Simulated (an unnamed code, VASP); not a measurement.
# Nb: VASP beside the unnamed code

```xyz
2
Lattice="0.0000 2.8964 2.8964 2.8964 0.0000 2.8964 2.8964 2.8964 0.0000" Properties=species:S:1:pos:R:3 pbc="T T T"
Nb    0.0000    0.0000    0.0000
Nb    1.4482    1.4482    1.4482
```

Change from the starting cell: volume scaled by 0.9405, PAW files.

Alike in both runs: task electric field gradients; functional PBE; k mesh 11 × 11 × 11; occupations fermi-dirac, width 0.08 eV; no spin polarisation.

```csv
,VASP,unnamed code
version,VASP 6.6.1,unnamed code
potentials or method,"VASP PAW PBE potentials, release 64 (Nb_sv)","PAW with the unnamed code's default frozen-core files, scalar-relativistic"
plane-wave cutoff (eV),520,420
valence electrons in the cell,26,26
```

```tsv
	VASP	unnamed code	unnamed code less VASP
pressure (GPa)	4.6	4.5	-0.02
```

With one functional, cell and mesh, what is left measures potentials, basis and numerics.
